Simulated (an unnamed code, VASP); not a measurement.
# Two plane-wave programs on TiO2

The input POSCAR:

```
TiO2
1.0
    3.7779222992      0.0000000000      0.0000000000
    0.0000000000      3.7779222992      0.0000000000
    0.0000000000      0.0000000000     25.4022745262
O Ti
10 5
Direct
    0.5000000000      0.0000000000      0.2952491515
    0.0000000000      0.5000000000      0.3274819458
    0.5000000000      0.5000000000      0.3895663772
    0.0000000000      0.0000000000      0.4217991715
    0.0000000000      0.5000000000      0.4838836029
    0.5000000000      0.0000000000      0.5161163971
    0.0000000000      0.0000000000      0.5782008285
    0.5000000000      0.5000000000      0.6104336228
    0.5000000000      0.0000000000      0.6725180542
    0.0000000000      0.5000000000      0.7047508485
    0.5000000000      0.5000000000      0.3113655486
    0.0000000000      0.5000000000      0.4056827743
    0.0000000000      0.0000000000      0.5000000000
    0.5000000000      0.0000000000      0.5943172257
    0.5000000000      0.5000000000      0.6886344514
```

File INCAR.step1:

```
  PREC = Accurate
  ENCUT = 520
  ISMEAR = 0
  SIGMA = 0.05
  LREAL = Auto
  LASPH = True
  NELM = 60
  LDIPOL = True
  IDIPOL = 3
  DIPOL = 0.5 0.5 0.500
  GGA = PE
  ALGO = Normal
  EDIFF = 1E-4
  LWAVE = True
  LCHARG = False
  KPAR = 4
```

INCAR.step2

```
  PREC = Accurate
  ENCUT = 520
  EDIFF = 1E-6
  ISMEAR = 0
  SIGMA = 0.05
  LREAL = Auto
  LASPH = True
  NELM = 60
  ALGO = Normal
  ISIF = 2
  LWAVE = False
  LCHARG = False
  LDIPOL = True
  IDIPOL = 3
  DIPOL = 0.5 0.5 0.500
  METAGGA = R2SCAN
  LMIXTAU = True
  IBRION = 2
  NSW = 80
  EDIFFG = -0.02
  ISTART = 1
  KPAR = 4
```

The input KPOINTS:

```
Automatic mesh
0
Gamma
  7 7 1
```

Input for the unnamed code:

```yaml
crystal:
  lattice:
    - [3.7779222992, 0.0, 0.0]
    - [0.0, 3.7779222992, 0.0]
    - [0.0, 0.0, 25.4022745262]
  atoms:
    - { symbol: O, position: [0.5, 0.0, 0.2952491515] }
    - { symbol: Ti, position: [0.5, 0.5, 0.3113655486] }
    - { symbol: O, position: [0.0, 0.5, 0.3274819458] }
    - { symbol: O, position: [0.5, 0.5, 0.3895663772] }
    - { symbol: Ti, position: [0.0, 0.5, 0.4056827743] }
    - { symbol: O, position: [0.0, 0.0, 0.4217991715] }
    - { symbol: O, position: [0.0, 0.5, 0.4838836029] }
    - { symbol: Ti, position: [0.0, 0.0, 0.5] }
    - { symbol: O, position: [0.5, 0.0, 0.5161163971] }
    - { symbol: O, position: [0.0, 0.0, 0.5782008285] }
    - { symbol: Ti, position: [0.5, 0.0, 0.5943172257] }
    - { symbol: O, position: [0.5, 0.5, 0.6104336228] }
    - { symbol: O, position: [0.5, 0.0, 0.6725180542] }
    - { symbol: Ti, position: [0.5, 0.5, 0.6886344514] }
    - { symbol: O, position: [0.0, 0.5, 0.7047508485] }
basis:
  ecutwfc: 500
kpoints:
  mp_grid: { grid: [7, 7, 1] }
hamiltonian:
  xc: r2scan
scf:
  occupations: { method: gaussian, width: 0.05 }
output:
  forces: true
  eigenvalues: true
  write_density: true
  write_potential: true
  elf: true
  volumetric_format: npy
relax:
  adjacent_minimum: "off"
  f_tol: 0.02
  max_steps: 60
efield:
  axis: 3
  dipole_correction: true
```

Alike in both runs: task relaxation of the atoms; functional r2SCAN; k mesh 7 × 7 × 1; occupations gaussian, width 0.05 eV; no spin polarisation.

|  | VASP | unnamed code |
| --- | --- | --- |
| version | VASP 6.6.1 | unnamed code |
| potentials or method | VASP PAW PBE potentials, release 64 (O, Ti_sv) | scalar-relativistic, plane waves, PAW |
| plane-wave cutoff (eV) | 520 | 500 |
| valence electrons in the cell | 120 | 120 |

```tsv
	VASP	unnamed code	unnamed code less VASP
gap on the k mesh at the Fermi level, each at its own relaxed structure (eV)	1.84	1.80	-0.031
```

VASP's potentials were made for PBE, not for r2SCAN. The unnamed code's warnings: xc potential rough in thin density.

Run times:

|  | unnamed code | VASP |
| --- | --- | --- |
| wall time | 180 s | not given |
| run on | 2 threads | 4 cores (one MPI rank each) |
| processor | Intel Xeon Platinum 8375C (Ice Lake) | AMD EPYC 9R45 (Zen 5) |
| launch command | `dft run input.yaml --threads 2 --pin off --max-ram 5120MiB --backend cpu --events-out ev --progress --plain --runs-dir out` | `mpirun -np 4 vasp_std > vasp.out` |

Each run was timed once on a shared host, so it is rough. The unnamed code's time covers its whole relaxation, of 4 steps. The unnamed code was a development build.
